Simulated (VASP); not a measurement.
A run of VASP 6.6.1 is set up as follows.

POSCAR

```
TePtSe
1.0
    3.8501958170      0.0000000000      0.0000000000
   -1.9250979085      3.3343673871      0.0000000000
    0.0000000000      0.0000000000     30.2943254080
Pt Se Te
1 1 1
Direct
    0.0000000000      0.0000000000      0.2982886561
    0.3333333333      0.6666666667      0.3412690710
    0.6666666667      0.3333333333      0.2516982964
```

Contents of INCAR.step1:

```
SYSTEM = TePtSe
  PREC = Accurate
  ENCUT = 520
  EDIFF = 1E-5
  ISMEAR = 0
  SIGMA = 0.01
  LREAL = .False.
  LASPH = .True.
  NELM = 80
  ALGO = Normal
  ISIF = 2
  LWAVE = .True.
  LDIPOL = .True.
  IDIPOL = 3
  DIPOL = 0.5 0.5 0.297
  NBANDS = 18
  GGA = PE
```

INCAR.step2

```
SYSTEM = TePtSe
  PREC = Accurate
  ENCUT = 520
  EDIFF = 1E-6
  ISMEAR = 0
  SIGMA = 0.01
  LREAL = .False.
  LASPH = .True.
  NELM = 80
  ALGO = Normal
  ISIF = 2
  LWAVE = .False.
  LCHARG = .True.
  LDIPOL = .True.
  IDIPOL = 3
  DIPOL = 0.5 0.5 0.297
  GGA = PE
  LHFCALC = .True.
  HFSCREEN = 0.2079
  PRECFOCK = Normal
  LELF = .True.
  LVHAR = .True.
  LVACPOTAV = .True.
  NBANDS = 18
  ISTART = 1
```

File KPOINTS:

```
regular mesh
0
Gamma
  6 6 1
  0 0 0
```

Potentials or basis: VASP PAW PBE potentials, release 64 (Pt, Se, Te).

Launch:

```console
$ cat potpaw_PBE.64/Pt/POTCAR potpaw_PBE.64/Se/POTCAR potpaw_PBE.64/Te/POTCAR > POTCAR
$ cp INCAR.step1 INCAR
$ mpirun -np 1 vasp_std > vasp.out
$ cp INCAR.step2 INCAR
$ mpirun -np 1 vasp_std > vasp.out
```

(1) Predict the largest force.

(2) Estimate the band gap on the k mesh.

Results:

(1) 0.327 eV/Å.

(2) 1.50 eV (least direct gap 2.03 eV).

Caveat: the PAW data sets were made with another functional, which shifts forces and pressure a little; spin-orbit coupling is left out, which moves the levels of the heavy elements.

Timing: the HSE06 single point behind this (3 atoms in its input) took 28 min of wall time on one MPI rank of Intel Xeon Platinum 8375C (Ice Lake). The host was shared, so the time is rough.
